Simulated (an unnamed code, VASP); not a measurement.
# One calculation of V, two programs

Contents of INCAR:

```
PREC     = Accurate       # precision mode
ENCUT    = 500            # plane-wave cutoff, eV
EDIFF    = 1E-7           # SCF threshold, eV
ISMEAR   = 0              # smearing method
SIGMA    = 0.1            # smearing width, eV
LREAL    = False          # projectors in reciprocal space
LASPH    = True           # aspherical terms in the spheres
NELM     = 120            # most SCF steps
ALGO     = Normal         # electronic algorithm
ISIF     = 3              # what is computed and relaxed
LWAVE    = False          # write WAVECAR
LCHARG   = False          # write CHGCAR
GGA      = PE             # functional
IBRION   = 2              # ionic algorithm
NSW      = 90             # ionic steps
EDIFFG   = -0.04          # ionic threshold
GGA_COMPAT= False        
NELMIN   = 4
```

Contents of KPOINTS:

```
Automatic mesh
0
Gamma
  6 6 4
```

The input POSCAR:

```
V
1.0
    2.7539923963     -1.6423809200      0.0000000000
    2.7539923963      1.6423809200      0.0000000000
   -1.5369480765      0.0000000000      7.1267214360
V
4
Direct
    0.9680000000      0.6020000000      0.0997000000
    0.3980000000      0.0320000000      0.4003000000
    0.0320000000      0.3980000000      0.9003000000
    0.6020000000      0.9680000000      0.5997000000
```

Input for the unnamed code:

```yaml
crystal:
  lattice:
    - [2.7539923963, -1.64238092, 0.0]
    - [2.7539923963, 1.64238092, 0.0]
    - [-1.5369480765, 0.0, 7.126721436]
  atoms:
    - { symbol: V, position: [0.968, 0.602, 0.0997] }
    - { symbol: V, position: [0.398, 0.032, 0.4003] }
    - { symbol: V, position: [0.032, 0.398, 0.9003] }
    - { symbol: V, position: [0.602, 0.968, 0.5997] }
basis:
  ecutwfc: 420
kpoints:
  mp_grid: { grid: [6, 6, 4] }
hamiltonian:
  xc: pbe
scf:
  occupations: { method: gaussian, width: 0.1 }
  lower_state_search: "off"
output:
  forces: true
  stress: true
  eigenvalues: true
relax:
  adjacent_minimum: "off"
  f_tol: 0.04
  max_steps: 70
  cell: { stress_tol: 0.4 }
```

Alike in both runs: task relaxation of cell and atoms; functional PBE; k mesh 6 × 6 × 4; occupations gaussian, width 0.1 eV; no spin polarisation.

|  | VASP | unnamed code |
| --- | --- | --- |
| version | VASP 6.6.1 | unnamed code |
| potentials or method | VASP PAW PBE potentials, release 64 (V_sv), cutoff 500 eV | scalar-relativistic, plane waves, PAW |
| valence electrons in the cell | 52 | 52 |

```csv
,VASP,unnamed code,unnamed code less VASP
"gap on the k mesh at the Fermi level, each at its own relaxed structure (eV)",none,none,-
relaxed volume (Å³/atom),13.48,13.49,+0.011
relaxed cell length with the largest relative difference (Å),8.391,8.404,+0.0135
```

A gap of «none» marks a metal or a gap that the smearing closes.

The k mesh is coarse, so the values compare programs but aren't converged. Noted on VASP's run: the volume moved by over 15 %.
